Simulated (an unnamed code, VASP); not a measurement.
# Two plane-wave programs on Mo

```
Mo
1.0
    -1.55577    1.55577    1.55577
     1.55577   -1.55577    1.55577
     1.55577    1.55577   -1.55577
Mo
1
Direct
  0.00000 0.00000 0.00000
```

Alike in both runs: functional LDA; k mesh 16 × 16 × 16; occupations fermi-dirac, width 0.15 eV; no spin polarisation.

The unnamed code relaxed the structure, and its values are those at the end. VASP's run is a single point on that final structure, the one shown.

```csv
,VASP,unnamed code
version,VASP 6.6.1,unnamed code
potentials or method,"VASP PAW LDA potentials, release 64 (Mo_sv), cutoff 520 eV","scalar-relativistic, plane waves, PAW"
valence electrons in the cell,14,14
```

```csv
,VASP,unnamed code,unnamed code less VASP
gap on the k mesh at the Fermi level (eV),none,none,-
pressure (GPa),1.1,0.0,-1.15
```

LDA's correlation is that of Perdew and Zunger in VASP and of Perdew and Wang (1992) in the unnamed code. A gap of «none» marks a metal or a gap that the smearing closes.

Cost of the runs:

- unnamed code: 16 s of wall time on 3 threads of an Intel Xeon at 2.6 GHz (Ice Lake), started by `dft run input.yaml --threads 3 --pin off --max-ram 6144MiB --backend cpu --events-out ev --progress --plain --runs-dir out`.

Each time is that of a single run on a host shared with other jobs, which can slow it. The unnamed code's time covers its whole relaxation, of 4 steps. The unnamed code was a development build.
